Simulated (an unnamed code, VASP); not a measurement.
# RuS2 in VASP and in the unnamed code

```
Ru S
1.0
     5.04445    0.00000    0.00000
     0.00000    5.04445    0.00000
     0.00000    0.00000    5.04445
Ru S
2 4
Direct
  0.00000 0.00000 0.00000
  0.50000 0.50000 0.50000
  0.25000 0.25000 0.25000
  0.25000 0.75000 0.75000
  0.75000 0.75000 0.25000
  0.75000 0.25000 0.75000
```

Alike in both runs: task relaxation of cell and atoms; functional PBE; k mesh 8 × 8 × 8; occupations gaussian, width 0.1 eV; no spin polarisation.

|  | VASP | unnamed code |
| --- | --- | --- |
| version | VASP 6.6.1 | unnamed code |
| potentials or method | VASP PAW PBE potentials, release 64 (Ru_pv, S) | scalar-relativistic, plane waves, PAW |
| plane-wave cutoff (eV) | 600 | 420 |
| valence electrons in the cell | 52 | 56 |

|  | VASP | unnamed code | unnamed code less VASP |
| --- | --- | --- | --- |
| gap on the k mesh at the Fermi level, each at its own relaxed structure (eV) | none | none | - |
| relaxed volume (Å³/atom) | 21.37 | 21.39 | +0.029 |
| relaxed length of the cell vector where the two differ most in proportion (Å) | 5.042 | 5.044 | +0.0023 |

A gap of «none» marks a metal or a gap that the smearing closes. VASP's potentials hold 52 valence electrons a cell and the unnamed code's 56, so a difference there can come from the potentials and not from the codes.

Run times:

- unnamed code: 12 s of wall time on 1 thread of an AMD EPYC 7B13 (Zen 3), started by `dft run input.yaml --threads 1 --pin off --max-ram 2560MiB --backend cpu --events-out ev --progress --plain --runs-dir out`.

Each run was timed once on a host shared with other jobs, which can slow it. The unnamed code's time covers its whole relaxation, of 2 steps. The unnamed code was a development build. These times show the scale of the cost.
